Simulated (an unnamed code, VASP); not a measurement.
**BeCdO2 in VASP and in the unnamed code**

```
CELL_PARAMETERS angstrom
1.55665 0.89873 5.39265
-1.55665 0.89873 5.39265
0.00000 -1.79746 5.39265
ATOMIC_POSITIONS crystal
Be 0.99506 0.99506 0.99506
Cd 0.49384 0.49384 0.49384
O 0.36139 0.36139 0.36139
O 0.89972 0.89972 0.89972
```

Change from the starting cell: epitaxial_xy strain +2.1%.

Alike in both runs: task single point; functional PBE; k mesh 10 × 10 × 10; occupations fermi-dirac, width 0.02 eV; no spin polarisation.

|  | VASP | unnamed code |
| --- | --- | --- |
| version | VASP 6.6.1 | unnamed code |
| potentials or method | VASP PAW PBE potentials, release 64 (Be, Cd, O) | plane waves, PAW |
| plane-wave cutoff (eV) | 520 | 420 |
| valence electrons in the cell | 26 | 34 |

|  | VASP | unnamed code | unnamed code less VASP |
| --- | --- | --- | --- |
| gap on the k mesh at the Fermi level (eV) | 0.98 | 0.99 | +0.011 |
| pressure (GPa) | 3.0 | 1.6 | -1.36 |
| traceless stress, the component that is largest in VASP (GPa) | 3.31 | 3.11 | -0.202 |
| rms of the force components (eV/Å) | 0.144 | 0.091 | -0.0528 |

Atom by atom the forces differ by 0.061 eV/Å (rms over components). VASP's potentials hold 26 valence electrons a cell and the unnamed code's 34, so a difference there can come from the potentials and not from the codes.

Cost of the runs:

- unnamed code: 3.4 s of wall time on 4 threads of an Arm Neoverse V1, started by `dft run input.yaml --threads 4 --pin off --max-ram 3686MiB --backend cpu --events-out ev --progress --plain --runs-dir out`.

Each run was timed once on a host shared with other jobs, which can slow it. A run may also have computed things that aren't shown. The unnamed code was a development build.
